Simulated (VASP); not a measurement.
# Be16H (a cell with a defect) in VASP: single point with PBE

Aim: the single point of Be16H (a cell with a defect) with PBE.

All numbers are computed with VASP 6.6.1; they aren't measurements. Logs are shortened: lines on timing, memory, paths and dates and some standing lists are left out, and cuts for length are marked.

### 1 The cell of the first run

The cell holds a defect, 17 atoms: a = 4.580 Å, b = 3.966 Å, c = 7.177 Å, α = 90.00°, β = 90.00°, γ = 90.00°.

### 2 Single point, PBE

Contents of INCAR:

```
ALGO = Normal
EDIFF = 1E-6
ENCUT = 520
GGA = PE
ISIF = 2
ISMEAR = -1
LASPH = T
LCHARG = F
LREAL = Auto
LWAVE = F
NBANDS = 30
NELM = 100
PREC = Accurate
SIGMA = 0.1
```

Contents of KPOINTS:

```
k-points
0
Gamma
  4 4 3
```

Contents of POSCAR:

```
Be16H
1.0
   -2.2900000000     -3.9663960000      0.0000000000
    3.4350000000     -1.9831980000      0.0000000000
    0.0000000000      0.0000000000      7.1768600000
Be H
16 1
Direct
    0.7517902265      0.4988997264     -0.0002271732
    0.4998108869      0.3248137561      0.2461047449
    0.7585017473      0.4946591153      0.5039322181
    0.5001318216      0.3377460728      0.7530290798
    0.5000944050     -0.0044956691     -0.0033449228
    0.2412313307      0.8374722517      0.2459652636
    0.4997597065      0.0088153214      0.5040187482
    0.2488533555      0.8341096525      0.7496987309
    0.2488549584      0.4988216423     -0.0001836780
    0.0009765608      0.3288762509      0.2485453815
    0.2411978488      0.4956023099      0.5038796933
    0.0003298108      0.3291666731      0.7528518014
    0.0003096718      0.0029773712     -0.0029810659
    0.7584300702      0.8385732238      0.2459026501
    0.0008390077      0.0034643461      0.5009972491
    0.7517806852      0.8340193376      0.7497056270
    0.5066370060      0.6631071182      0.3731657519
```

Potentials or basis: VASP PAW PBE potentials, release 64 (Be, H).

The run is started by

```bash
> cat potpaw_PBE.64/Be/POTCAR potpaw_PBE.64/H/POTCAR > POTCAR
> mpirun -np 1 vasp_std > vasp.out
```

OUTCAR:

```text
EDIFF = 1E-6
   ENCUT = 520
   GGA = PE
   ISIF = 2
   ISMEAR = -1
   LASPH = T
   LREAL = Auto
   NELM = 100
   PREC = Accurate

 ion  position               nearest neighbor table
   1  0.752  0.499  1.000-   4 2.21  12 2.21   2 2.22  14 2.22  10 2.22  16 2.23  13 2.27   9 2.28
                             5 2.28  13 2.30   9 2.30   5 2.31
   2  0.500  0.325  0.246-  17 1.62   5 2.22   9 2.22   1 2.22   7 2.24  14 2.26   6 2.27  10 2.28
                            10 2.30   3 2.30  11 2.30   6 2.35  14 2.36
   3  0.759  0.495  0.504-  17 1.63  12 2.20  11 2.21  16 2.22   4 2.23  10 2.24  15 2.24   7 2.26
                             2 2.30  14 2.30  15 2.30   7 2.36  11 2.37
   4  0.500  0.338  0.753-   9 2.21   1 2.21   7 2.21   5 2.21   3 2.23  11 2.24   8 2.28  16 2.28
                            12 2.29  12 2.29   8 2.31  16 2.31
   5  0.500  0.996  0.997-   8 2.21  16 2.21   4 2.21   2 2.22  14 2.23   6 2.24   9 2.28   1 2.28
                            13 2.29  13 2.29   9 2.30   1 2.31
   6  0.241  0.837  0.246-  13 2.20  14 2.21   9 2.22  15 2.24   5 2.24  10 2.24   2 2.27  11 2.29
                            10 2.30   7 2.30   2 2.35  14 2.37
   7  0.500  0.009  0.504-   4 2.21   8 2.22  16 2.22   2 2.24   3 2.26  11 2.27  15 2.29  15 2.30
                            14 2.30   6 2.30  11 2.36   3 2.36
   8  0.249  0.834  0.750-   5 2.21  13 2.21   7 2.22  11 2.22  15 2.22   9 2.23  12 2.27  16 2.28
                             4 2.28  16 2.30  12 2.30   4 2.31
   9  0.249  0.499  1.000-   4 2.21  12 2.21   2 2.22   6 2.22  10 2.22   8 2.23  13 2.27   1 2.28
                             5 2.28  13 2.30   1 2.30   5 2.30
  10  0.001  0.329  0.249-  13 2.22   9 2.22   1 2.22  15 2.22  11 2.24   6 2.24  14 2.24   3 2.24
                             2 2.28   2 2.30   6 2.30  14 2.31
  11  0.241  0.496  0.504-  12 2.20   3 2.21   8 2.22   4 2.24  10 2.24  15 2.24   7 2.27   6 2.29
                            15 2.30   2 2.30   7 2.36   3 2.37
  12  0.000  0.329  0.753-  13 2.18  11 2.20   3 2.20   1 2.21   9 2.21  15 2.22   8 2.27  16 2.27
                             4 2.29   4 2.29  16 2.30   8 2.30
  13  0.000  0.003  0.997-  12 2.18   6 2.20  14 2.20   8 2.21  16 2.21  10 2.22   9 2.27   1 2.27
                             5 2.29   5 2.29   1 2.30   9 2.30
  14  0.758  0.839  0.246-  17 1.63  13 2.20   6 2.21   1 2.22   5 2.23  15 2.24  10 2.24   2 2.26
                             3 2.30   7 2.30  10 2.31   2 2.36   6 2.37
  15  0.001  0.003  0.501-   8 2.22  12 2.22  16 2.22  10 2.22   6 2.24  14 2.24  11 2.24   3 2.24
                             7 2.29   7 2.30  11 2.30   3 2.30
  16  0.752  0.834  0.750-   5 2.21  13 2.21   7 2.22   3 2.22  15 2.22   1 2.23  12 2.27   8 2.28
                             4 2.28   8 2.30  12 2.30   4 2.31
  17  0.507  0.663  0.373-   2 1.62  14 1.63   3 1.63

  LATTYP: Found a simple orthorhombic cell.
 ALAT       =     3.9663962620
 B/A-ratio  =     1.1547004875
 C/A-ratio  =     1.8094157835

  Lattice vectors:

 A1 = (  -3.4350000000,   1.9831980000,   0.0000000000)
 A2 = (  -2.2900000000,  -3.9663960000,   0.0000000000)
 A3 = (   0.0000000000,   0.0000000000,   7.1768600000)

Analysis of symmetry for initial positions (statically):
=====================================================================
 Subroutine PRICEL returns:
 Original cell was already a primitive cell.

 Routine SETGRP: Setting up the symmetry group for a
 simple orthorhombic supercell.

 Subroutine GETGRP returns: Found  1 space group operations
 (whereof  1 operations were pure point group operations)
 out of a pool of  8 trial point group operations.

The static configuration has the point symmetry C_1 .

Analysis of symmetry for dynamics (positions and initial velocities):
=====================================================================
 Subroutine PRICEL returns:
 Original cell was already a primitive cell.

 Routine SETGRP: Setting up the symmetry group for a
 simple orthorhombic supercell.

 Subroutine GETGRP returns: Found  1 space group operations
 (whereof  1 operations were pure point group operations)
 out of a pool of  8 trial point group operations.

The dynamic configuration has the point symmetry C_1 .

 Subroutine INISYM returns: Found  1 space group operations
 (whereof  1 operations are pure point group operations),
 and found     1 'primitive' translations

----------------------------------------------------------------------------------------

                                     Primitive cell

  volume of cell :     130.3755
[... 54 lines left out ...]
 generate k-points for:    4    4    3

 Generating k-lattice:

  Cartesian coordinates                     Fractional coordinates (reciprocal lattice)
    -0.027292576 -0.047272133  0.000000000     0.250000000  0.000000000  0.000000000
     0.054585153 -0.031514755  0.000000000     0.000000000  0.250000000  0.000000000
     0.000000000  0.000000000  0.046445567     0.000000000  0.000000000  0.333333333

  Length of vectors
     0.054585156  0.063029507  0.046445567

  Shift w.r.t. Gamma in fractional coordinates (k-lattice)
     0.000000000  0.000000000  0.000000000

 Subroutine IBZKPT returns following result:
 ===========================================

 Found     26 irreducible k-points:

 Following reciprocal coordinates:
            Coordinates               Weight
  0.000000  0.000000  0.000000      1.000000
  0.250000  0.000000  0.000000      2.000000
  0.500000  0.000000  0.000000      1.000000
  0.000000  0.250000  0.000000      2.000000
  0.250000  0.250000  0.000000      2.000000
 -0.250000  0.250000  0.000000      2.000000
[... 16 lines left out ...]
  0.000000  0.500000  0.333333      2.000000
  0.250000  0.500000  0.333333      2.000000
 [... further k-points ...]
   k-points           NKPTS =     26   k-points in BZ     NKDIM =     26   number of bands    NBANDS=     30
   number of dos      NEDOS =    301   number of ions     NIONS =     17
   total plane-waves  NPLWV =  58320
   dimension x,y,z NGX =    36 NGY =   30 NGZ =   54
   dimension x,y,z NGXF=    72 NGYF=   60 NGZF=  108
   ions per type =              16   1
   NGX,Y,Z   is equivalent  to a cutoff of  13.07, 12.57, 12.51 a.u.
   NGXF,Y,Z  is equivalent  to a cutoff of  26.13, 25.15, 25.02 a.u.
 SYSTEM =  unknown system
   PREC   = accura    normal or accurate (medium, high low for compatibility)
   ISTART =      0    job   : 0-new  1-cont  2-samecut
   ICHARG =      2    charge: 1-file 2-atom 10-const
   ISPIN  =      1    spin polarized calculation?
   LNONCOLLINEAR =      F non collinear calculations
   LSORBIT =      F    spin-orbit coupling
   LASPH  =      T    aspherical Exc in radial PAW
   ENCUT  =  520.0 eV  38.22 Ry    6.18 a.u.   8.52  7.37 13.34*2*pi/ulx,y,z
   NELM   =    100;   NELMIN=  2; NELMDL= -5     # of ELM steps
   EDIFF  = 0.1E-05   stopping-criterion for ELM
   LREAL  =      T    real-space projection
   EDIFFG = 0.1E-04   stopping-criterion for IOM
   NSW    =      0    number of steps for IOM
   IBRION =     -1    ionic relax: 0-MD 1-quasi-New 2-CG
   NFREE  =      0    steps in history (QN), initial steepest desc. (CG)
   ISIF   =      2    stress and relaxation
   ISYM   =      2    0-nonsym 1-usesym 2-fastsym
   POTIM  = 0.5000    time-step for ionic-motion
   TEBEG  =    0.0;   TEEND  =   0.0 temperature during run
   PSTRESS=    0.0 pullay stress
   NELECT =      33.0000    total number of electrons
   NUPDOWN=      -1.0000    fix difference up-down
   EMIN   =  10.00;   EMAX   =-10.00  energy-range for DOS
   EFERMI =   0.00;   METHOD = LEGACY
   ISMEAR =    -1;   SIGMA  =   0.10  broadening in eV -4-tet -1-fermi 0-gaus
   EFERMI_NEDOS =   21; number of points for ismear=-14 and -15
   IALGO  =     38    algorithm
   IMIX   =      4    mixing-type and parameters
     AMIX     =   0.40;   BMIX     =  1.00
     AMIX_MAG =   1.60;   BMIX_MAG =  1.00
  volume/ion in A,a.u.               =       7.67        51.75
  Fermi-wavevector in a.u.,A,eV,Ry     =   1.035573  1.956950 14.591049  1.072412
  Thomas-Fermi vector in A             =   2.169923
   LORBIT       =      0    0 simple, 1 ext, 2 COOP (PROOUT), +10 PAW based schemes
   GGA     = PE    functional components
   LHFCALC =     F    Hartree Fock is set to
   AEXX    =    0.0000 exact exchange contribution
   IVDW    =     0    specifies the selected vdW correction
   LEPSILON=     F    determine dielectric tensor
   LRPA    =     F    only Hartree local field effects (RPA)
 non-spin polarized calculation
  energy-cutoff  :      520.00
  volume of cell :      130.38
 maximum number of plane-waves:      3529
 NGX is ok and might be reduce to    36

 number of electron      33.0000000 magnetization

 Free energy of the ion-electron system (eV)
  ---------------------------------------------------
  ext. energy  EPLUGINS =         0.00000000
  ---------------------------------------------------
  free energy    TOTEN  =       -61.75136541 eV

  energy without entropy =      -61.67486588  energy(sigma->0) =      -61.71311565

 E-fermi :   7.4903     XC(G=0): -10.5853

 val. band max:        7.4659263549   @ k =   0.5000   0.2500   0.0000
 cond. band min:       7.5977305220   @ k =   0.0000   0.5000   0.0000
 fundamental gap:      0.1318041671
 Fermi energy:         7.4903041378

 k-point     1 :       0.0000    0.0000    0.0000
  band No.  band energies     occupation
      1      -5.1883      2.00000
      2      -3.0165      2.00000
      3      -2.1729      2.00000
      4      -0.2026      2.00000
      5       0.9664      2.00000
      6       1.5577      2.00000
[... 733 lines left out ...]
     27      13.2215      0.00000
     28      13.4160      0.00000

 [... further k-points ...]

 [bands above 28 left out]

------------------------ aborting loop because EDIFF is reached ----------------------------------------

  FORCE on cell =-STRESS in cart. coord.  units (eV):
  Direction    XX          YY          ZZ          XY          YZ          ZX
  --------------------------------------------------------------------------------------
  -------------------------------------------------------------------------------------
  Total        0.5806939     -0.2882161     -0.3399241     -0.7501346     -0.0996482      0.1769130
  in kB        7.1361151     -3.5418717     -4.1773076     -9.2183614     -1.2245717      2.1740745
  external PRESSURE =      -0.1943547 kB  Pullay stress =       0.0000000 kB

 VOLUME and BASIS-vectors are now :
 -----------------------------------------------------------------------------
  energy-cutoff  :      520.00
  volume of cell :      130.38
      direct lattice vectors                 reciprocal lattice vectors
    -2.290000000 -3.966396000  0.000000000    -0.109170306 -0.189088533  0.000000000
     3.435000000 -1.983198000  0.000000000     0.218340611 -0.126059022  0.000000000
     0.000000000  0.000000000  7.176860000     0.000000000  0.000000000  0.139336702

 POSITION                                       TOTAL-FORCE (eV/Angst)
 -----------------------------------------------------------------------------------
     -0.00788     -3.97131      7.17523         0.000510      0.001286      0.000831
     -0.02883     -2.62662      1.76626        -0.011419      0.005444     -0.012093
     -0.03781     -3.98953      3.61665        -0.006159     -0.000705      0.009535
      0.01486     -2.65354      5.40438         0.010110     -0.006200     -0.006190
      2.27434     -3.95785      7.15285        -0.012960      0.006493      0.004569
      2.32430     -2.61769      1.76526        -0.012259     -0.008169     -0.003905
[... 9 lines left out ...]
      1.14328     -4.63589      5.38053        -0.000218      0.001474      0.002074
      1.11757     -3.32460      2.67816         0.054325      0.020504      0.040171
 -----------------------------------------------------------------------------------
    total drift:                               -0.000109      0.000498      0.002231

  FREE ENERGIE OF THE ION-ELECTRON SYSTEM (eV)
  ---------------------------------------------------
  free  energy   TOTEN  =       -61.7513654112 eV

  energy  without entropy=      -61.6748658803  energy(sigma->0) =      -61.71311565
```

It took 3.5 min on 1 thread of Intel Xeon 6975P-C (Granite Rapids), shared host; peak memory 0.25 GiB.

What came out:

```
Free energy            : -61.7514 eV
Pressure               : 0.0 GPa
Largest force          : 0.071 eV/Å
Band gap on the k mesh : zero (an odd number of electrons rules out a gap without spin polarisation)
```

Forces in eV/Å, atoms in the order of the input:
```
Be   0.001  0.001  0.001
Be  -0.011  0.005 -0.012
Be  -0.006 -0.001  0.010
Be   0.010 -0.006 -0.006
Be  -0.013  0.006  0.005
Be  -0.012 -0.008 -0.004
Be  -0.023  0.011 -0.017
Be  -0.003  0.001  0.005
Be   0.000 -0.002 -0.002
Be   0.010 -0.004  0.003
Be  -0.004 -0.017 -0.002
Be   0.004 -0.003  0.003
Be   0.000 -0.001 -0.004
Be  -0.002 -0.008 -0.017
Be  -0.004  0.003 -0.003
Be   0.000  0.001  0.002
H    0.054  0.021  0.040
```

Levels at points of the mesh, in eV from the Fermi level:
```csv
k point,band 13,band 14,band 15,band 16,band 17,band 18,band 19,band 20
"(0.00, 0.00, 0.00)",-4.21,-3.77,-0.12,-0.10,0.24,0.32,0.68,0.94
"(0.50, 0.00, 0.00)",-2.66,-2.63,-2.51,-2.39,-0.49,0.12,0.15,0.33
"(0.00, 0.50, 0.00)",-3.79,-3.78,-2.91,-2.72,0.11,0.40,0.57,0.65
"(0.50, 0.50, 0.00)",-1.71,-1.04,-1.03,-1.01,0.29,0.30,0.45,0.52
```

Caveat: the k points lie up to 0.40 Å⁻¹ apart, too coarse for converged energies and pressures of a metal.

The gap in the log of VASP goes by the Fermi energy; the results here count the filled bands.